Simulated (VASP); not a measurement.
Here is a VASP 6.6.1 calculation.

File INCAR:

```
SYSTEM = GaSb3
ALGO = Normal
EDIFF = 1E-6
ENCUT = 500
GGA = PE
GGA_COMPAT = .FALSE.
ISIF = 2
ISMEAR = 0
LASPH = .TRUE.
LCHARG = .FALSE.
LREAL = .FALSE.
LWAVE = .FALSE.
NBANDS = 22
NELM = 120
PREC = Accurate
SIGMA = 0.2
```

The input KPOINTS:

```
k-points
0
G
  4 4 4
  0 0 0
```

Contents of POSCAR:

```
GaSb3
1.0
    4.7129034700      0.0000000000      0.0000000000
    0.0000000000      4.7129034700      0.0000000000
    0.0000000000      0.0000000000      4.7129034700
Ga Sb
1 3
Direct
    0.0000000000      0.0000000000      0.0000000000
    0.0000000000      0.5000000000      0.5000000000
    0.5000000000      0.0000000000      0.5000000000
    0.5000000000      0.5000000000      0.0000000000
```

Potentials or basis: VASP PAW PBE potentials, release 64 (Ga_d, Sb).

Launch:

```bash
$ cat potpaw_PBE.64/Ga_d/POTCAR potpaw_PBE.64/Sb/POTCAR > POTCAR
$ mpirun -np 1 vasp_std > vasp.out
```

Estimate the band gap on the k mesh.

zero (bands 14 and 15 overlap by 4.94 eV).

What does it give for the pressure?

0.3 GPa.

Caveat: spin-orbit coupling is left out, which moves the levels of the heavy elements.

Cost: the PBE single point behind this (4 atoms in its input) took 22 s of wall time on one MPI rank of Intel Xeon 8481C. The host was shared with other jobs.
